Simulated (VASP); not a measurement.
The system is AgI.

```xyz
4
Lattice="4.6204 0.0000 0.0000 -2.3102 4.0014 0.0000 0.0000 0.0000 7.5698" Properties=species:S:1:pos:R:3 pbc="T T T"
I     0.0000    2.6676    3.7849
I     2.3102    1.3338    0.0000
Ag    0.0000    2.6676    0.9841
Ag    2.3102    1.3338    4.7690
```

Base run:

```yaml
Program: VASP 6.6.1
Functional: PBEsol
Potentials_or_basis: VASP PAW PBE potentials, release 64 (I, Ag)
Cutoff: 500 eV
k_mesh: 7 × 7 × 4
Occupations: fermi-dirac, width 0.05 eV
Spin: no spin polarisation
```

Its results: band gap on the k mesh 1.24 eV; pressure -1.3 GPa; largest force 0.072 eV/Å.

The run is repeated on the same cell with these changes: functional from PBEsol to LDA; potentials or basis from VASP PAW PBE potentials, release 64 (I, Ag) to VASP PAW LDA potentials, release 64 (I, Ag). What comes out?

Band gap on the k mesh 1.12 eV; pressure -2.9 GPa; largest force 0.070 eV/Å.

Caveats: spin-orbit coupling is left out, which moves the levels of the heavy elements; the PAW data sets were made with another functional, which shifts forces and pressure a little (at least some runs).

Wall-clock times with 4 atoms in the input: PBEsol single point, 79 s; LDA single point, 97 s. They ran on one MPI rank of Intel Xeon 8259CL. Launch command: `mpirun -np 1 vasp_std > vasp.out`. This isn't a like-for-like benchmark. The hosts were shared, so the times are rough.
